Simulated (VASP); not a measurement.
Wanted: the native input for a VASP 6.6.1 run.

```yaml
Task: single point
Functional: r2SCAN
Potentials_or_basis: VASP PAW PBE potentials, release 64 (Pb_d, S)
Cutoff: 520 eV
k_mesh: 6 × 6 × 4
Occupations: gaussian, width 0.01 eV
Spin: no spin polarisation
Dipole_correction: no
Further_INCAR_settings: ALGO = Normal; EDIFF = 1e-06; NBANDS = 28
```

The system is PbS.

```
Pb S
1.0
     2.95468   -2.96891    0.29932
     2.95468    2.96891    0.29932
    -0.58360    0.00000    6.14722
Pb S
2 2
Direct
  0.74998 0.74998 0.75000
  0.25002 0.25002 0.25000
  0.25008 0.25008 0.75003
  0.74992 0.74992 0.24997
```

This cell differs from its parent crystal: uniaxial z strain +3.7%.

These files were run (other wordings do the same):

POSCAR

```
PbS
1.0
    2.9546766125     -2.9689065328      0.2993204855
    2.9546766125      2.9689065328      0.2993204855
   -0.5836033582      0.0000000000      6.1472211266
Pb S
2 2
Direct
    0.7499848290      0.7499848290      0.7500022824
    0.2500151710      0.2500151710      0.2499977176
    0.2500755424      0.2500755424      0.7500279570
    0.7499244576      0.7499244576      0.2499720430
```

INCAR.step1

```
PREC = Accurate ; ENCUT = 520
ISMEAR = 0 ; SIGMA = 0.01
LREAL = F ; LASPH = T
NELM = 60 ; NBANDS = 28
GGA = PE ; ALGO = Normal
EDIFF = 1E-4 ; LWAVE = T
LCHARG = F
```

INCAR.step2

```
PREC = Accurate ; ENCUT = 520
EDIFF = 1E-6 ; ISMEAR = 0
SIGMA = 0.01 ; LREAL = F
LASPH = T ; NELM = 60
ALGO = Normal ; ISIF = 2
LWAVE = F ; LCHARG = F
METAGGA = R2SCAN ; LMIXTAU = T
NBANDS = 28 ; ISTART = 1
```

KPOINTS

```
Automatic mesh
0
Gamma
  6 6 4
```

Potentials or basis: VASP PAW PBE potentials, release 64 (Pb_d, S).

Command:

```bash
$ cat potpaw_PBE.64/Pb_d/POTCAR potpaw_PBE.64/S/POTCAR > POTCAR
$ cp INCAR.step1 INCAR
$ mpirun -np 1 vasp_std > vasp.out
$ cp INCAR.step2 INCAR
$ mpirun -np 1 vasp_std > vasp.out
```

Results of the run:

The pressure is -0.9 GPa. The band gap on the k mesh is 0.71 eV.

Caveat: the cell differs from its parent crystal (uniaxial z strain +3.7%); the PAW data sets were made with another functional, which shifts forces and pressure a little; spin-orbit coupling is left out, which moves the levels of the heavy elements.

It took 3.2 min on 1 thread of Intel(R) Xeon(R) Platinum 8488C (Sapphire Rapids) (shared host), peak memory 0.3 GiB.
